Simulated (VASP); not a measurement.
Crystal: Ba2ZnP2.

```xyz
10
Lattice="-0.0390 0.0473 6.3918 6.7056 0.0763 -0.0405 0.0763 6.6628 0.0491" Properties=species:S:1:pos:R:3 pbc="T T T"
Ba    5.2639    5.3476    3.3253
Ba    1.2001    1.5805    3.2871
Ba    5.0606    1.4764    0.0127
Ba    1.6015    5.2302    0.0015
Zn    3.4031    3.3467    4.8405
Zn    3.6128    3.2925    1.3799
P     2.1083    1.8844   -0.0443
P     4.9435    4.5912   -0.1145
P     1.9386    4.9766    3.2963
P     4.6600    2.1115    3.2340
```

```yaml
Program: VASP 6.6.1
Task: relaxation of cell and atoms
Functional: PBE
Potentials_or_basis: VASP PAW PBE potentials, release 64 (Ba_sv, Zn, P)
Cutoff: 600 eV
k_mesh: 2 × 2 × 2
Occupations: gaussian, width 0.1 eV
Spin: no spin polarisation
```

At the start: pressure 3.1 GPa; volume 28.55 Å³/atom.

Question: Where does the relaxation end?

Answer: Over 22 steps the energy falls by 112.1 meV/atom and the volume is 29.30 Å³/atom (+2.6 %); space group P1 (No. 1, to 0.1 Å) before, P4_2/m (No. 84, to 0.1 Å).

The path:
```csv
step,energy change (eV),largest force (eV/Å),pressure (GPa),volume (Å³)
1,0.0000,3.0507,3.10,285.51
2,-0.6946,0.7193,-1.77,308.84
3,-0.6956,0.7217,-1.60,307.76
4,-0.8794,0.6577,-0.51,298.07
5,-0.9323,0.5366,0.70,289.68
6,-1.0130,0.3445,0.39,290.88
7,-1.0446,0.4726,0.12,292.28
8,-1.0781,0.2899,-0.13,293.88
9,-1.0878,0.1543,-0.32,295.32
10,-1.0971,0.1243,0.32,291.73
11,-1.0973,0.1159,0.22,292.25
12,-1.1040,0.0930,0.04,293.48
13,-1.1050,0.0921,-0.06,294.15
14,-1.1100,0.0821,-0.05,294.13
15,-1.1129,0.0743,-0.05,294.09
16,-1.1167,0.0563,0.06,293.23
17,-1.1175,0.0792,0.14,292.63
18,-1.1187,0.0542,-0.17,294.30
19,-1.1189,0.0446,-0.08,293.79
20,-1.1203,0.0274,-0.02,293.27
21,-1.1204,0.0363,0.00,293.08
22,-1.1209,0.0245,0.02,293.00
```

Final structure:
```
CELL_PARAMETERS angstrom
-0.00258 -0.00298 6.41574
6.75820 -0.00341 -0.00124
-0.00194 6.75767 -0.00626
ATOMIC_POSITIONS crystal
Ba 0.49956 0.78924 0.78184
Ba 0.50034 0.20795 0.22187
Ba 0.00095 0.77941 0.20863
Ba 0.99939 0.21995 0.78912
Zn 0.74991 0.50193 0.49944
Zn 0.25008 0.49989 0.49965
P 0.99939 0.29699 0.29285
P 0.00064 0.70370 0.70633
P 0.50009 0.29423 0.70298
P 0.49964 0.70671 0.29728
```

Caveat: the k points lie up to 0.49 Å⁻¹ apart in the final cell.

Timing: the PBE cell relaxation behind this (10 atoms in its input) took 32 min (wall time) on one MPI rank of Intel Xeon Platinum 8488C (Sapphire Rapids). Launch command: `mpirun -np 1 vasp_std > vasp.out`. The host was shared with other jobs.
